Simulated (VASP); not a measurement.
Here is a VASP 6.6.1 calculation.

File INCAR:

```
ALGO = Normal
EDIFF = 1E-6
EDIFFG = -0.02
ENCUT = 520
GGA = PE
IBRION = 2
ISIF = 2
ISMEAR = -1
KPAR = 4
LASPH = T
LCHARG = F
LREAL = F
LWAVE = F
NELM = 100
NSW = 80
PREC = Accurate
SIGMA = 0.05
```

File KPOINTS:

```
k-points
0
Gamma
  14 14 9
```

The input POSCAR:

```
PtSe2
1.0
    3.7278000000      0.0000000000      0.0000000000
   -1.8639000000      3.2283695002      0.0000000000
    0.0000000000      0.0000000000      4.8803610000
Pt Se
1 2
Direct
    0.0000000000      0.0000000000      0.0000000000
    0.3333333333      0.6666666667      0.2602149854
    0.6666666667      0.3333333333      0.7397850146
```

Potentials or basis: VASP PAW PBE potentials, release 64 (Pt, Se).

Launch:

```sh
$ cat potpaw_PBE.64/Pt/POTCAR potpaw_PBE.64/Se/POTCAR > POTCAR
$ mpirun -np 4 vasp_std > vasp.out
```

Q: Estimate the energy gained by relaxing.

A: 4.2 meV/atom.

Q: Predict the band gap on the k mesh.

A: Zero (bands 11 and 12 overlap by 0.82 eV).

Forces in eV/Å, atoms in the order of the input:
```
Pt   0.000  0.000  0.000
Se   0.000  0.000 -0.004
Se   0.000  0.000  0.004
```

Caveat: the cell differs from its parent crystal (z stretched by -3 %); spin-orbit coupling is left out, which moves the levels of the heavy elements.

Cost: the PBE relaxation behind this (3 atoms in its input) took 1.9 min (wall time) on 4 MPI ranks of virtual AMD Turin. The host was shared, so the time is rough.
